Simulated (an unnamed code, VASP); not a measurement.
## Two plane-wave programs on AlNi2

```
Al Ni
1.0
     2.64576    0.00000    0.00000
    -1.32288    2.29129    0.00000
     0.00000    0.00000    6.17178
Al Ni
1 2
Cartesian
  0.0000 0.0000 0.0000
  0.0000 1.5275 4.2730
  0.0000 1.5275 1.8988
```

Change from the starting cell: species swapped into the Te2W type (P-6m2, No. 187).

Alike in both runs: functional PBE; k mesh 18 × 18 × 8; occupations gaussian, width 0.1 eV; no spin polarisation.

The unnamed code relaxed the structure, and its values are those at the end. VASP's run is a single point on that final structure, the one shown.

```csv
,VASP,unnamed code
version,VASP 6.6.1,unnamed code
potentials or method,"VASP PAW PBE potentials, release 64 (Al, Ni), cutoff 600 eV","scalar-relativistic, plane waves, PAW"
valence electrons in the cell,23,39
```

```csv
,VASP,unnamed code,unnamed code less VASP
gap on the k mesh at the Fermi level (eV),none,none,-
pressure (GPa),0.1,0.0,-0.12
rms of the force components (eV/Å),0.005,0.002,-0.0034
```

A gap of «none» marks a metal or a gap that the smearing closes. VASP's potentials hold 23 valence electrons a cell and the unnamed code's 39, so a difference there can come from the potentials and not from the codes.

How long it took:

- unnamed code: 30 s of wall time on 1 thread of an Intel Xeon 6975P-C (Granite Rapids), started by `dft run input.yaml --threads 1 --pin off --max-ram 2560MiB --backend cpu --events-out ev --progress --plain --runs-dir out`.

Each time is that of a single run on a host shared with other jobs, which can slow it. The unnamed code's time covers its whole relaxation, of 4 steps. The unnamed code was a development build.
